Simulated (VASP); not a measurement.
Se:

```
CELL_PARAMETERS angstrom
2.43145 0.00000 0.00000
-0.81048 2.29240 0.00000
-0.81048 -1.14620 1.98527
ATOMIC_POSITIONS crystal
Se 0.00000 0.00000 0.00000
```

This isn't the form of Se at room conditions, which is trigonal, of chains.

* Program: VASP 6.6.1
* Task: relaxation of cell and atoms
* Functional: RPBE
* Potentials or basis: VASP PAW PBE potentials, release 64 (Se)
* Cutoff: 500 eV
* k mesh: 19 × 19 × 19
* Occupations: methfessel-paxton, width 0.05 eV
* Spin: no spin polarisation

At the start: pressure 175.1 GPa; volume 11.07 Å³/atom.

**Question.** Where does the relaxation end?

**Answer.** Over 8 steps the energy falls by 3020.8 meV/atom and the volume is 20.92 Å³/atom (+89.1 %); space group Im-3m (No. 229, to 0.1 Å) before and after.

Step by step:
| step | energy change (eV) | largest force (eV/Å) | pressure (GPa) | volume (Å³) |
| --- | --- | --- | --- | --- |
| 1 | 0.0000 | 0.0000 | 175.12 | 11.07 |
| 2 | -1.8664 | 0.0000 | -7.40 | 43.94 |
| 3 | -3.0106 | 0.0000 | -2.91 | 21.99 |
| 4 | -3.0170 | 0.0000 | -1.84 | 21.56 |
| 5 | -3.0208 | 0.0000 | 0.11 | 20.89 |
| 6 | -3.0204 | 0.0000 | -0.62 | 21.13 |
| 7 | -3.0208 | 0.0000 | 0.06 | 20.90 |
| 8 | -3.0208 | 0.0000 | 0.00 | 20.92 |

Final structure:
```
Se
1.0
     3.00655    0.00000    0.00000
    -1.00218    2.83460    0.00000
    -1.00218   -1.41730    2.45484
Se
1
Cartesian
  0.0000 0.0000 0.0000
```

Caveat: the volume moved by over 15 % at a fixed basis, so the end points are rough; the PAW data sets were made with another functional, which shifts forces and pressure a little.

The RPBE cell relaxation behind this took 2.5 min (wall time) on one MPI rank of Intel Xeon 8259CL. Command: `mpirun -np 1 vasp_std > vasp.out`. The host was shared, so the time is rough.
